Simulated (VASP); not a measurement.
Write the native input for VASP 6.6.1 that does the following.

```yaml
Task: electric field gradients
Functional: PBEsol
Potentials_or_basis: VASP PAW PBE potentials, release 64 (Al, Ru_pv)
Cutoff: 400 eV
k_mesh: 12 × 12 × 12
Occupations: fermi-dirac, width 0.05 eV
Spin: no spin polarisation
Dipole_correction: no
Further_INCAR_settings: ALGO = Normal; EDIFF = 1e-08; NBANDS = 16
```

The structure of AlRu lies in POSCAR:

```
AlRu
1.0
    3.0215160000      0.0000000000      0.0000000000
    0.0000000000      3.0215160000      0.0000000000
    0.0000000000      0.0000000000      2.9916000000
Al Ru
1 1
Direct
    0.0000000000      0.0000000000      0.0000000000
    0.5000000000      0.5000000000      0.5000000000
```

This cell differs from its parent crystal: equal xx and yy strain of +1 %.

One way to write it, as run:

INCAR

```
SYSTEM = AlRu
ALGO = Normal ; EDIFF = 1E-8
ENCUT = 400 ; GGA = PS
GGA_COMPAT = .False. ; ISIF = 2
ISMEAR = -1 ; LASPH = .True.
LCHARG = .False. ; LEFG = .True.
LREAL = .False. ; LWAVE = .False.
NBANDS = 16 ; NELM = 120
PREC = Accurate ; SIGMA = 0.05
```

KPOINTS

```
k-points
0
Gamma
  12 12 12
  0 0 0
```

Potentials or basis: VASP PAW PBE potentials, release 64 (Al, Ru_pv).

The run is started by

```bash
$ cat potpaw_PBE.64/Al/POTCAR potpaw_PBE.64/Ru_pv/POTCAR > POTCAR
$ mpirun -np 1 vasp_std > vasp.out
```

Results of the run:

- Pressure: -7.6 GPa
- Band gap on the k mesh: zero (an odd number of electrons rules out a gap without spin polarisation)
- Largest electric field gradient by atom: Al -0.0; Ru -6.0 V/Å²

Caveat: the cell differs from its parent crystal (equal xx and yy strain of +1 %); the cell stands under tension; without QUAD_EFG the Cq values of the log hold for a quadrupole moment of 1 mb, not for the nuclei; the PAW data sets were made with another functional, which shifts forces and pressure a little.

Run time: 46 s on 1 thread of Intel Xeon 8481C, with other jobs on the host, peak memory 0.17 GiB.
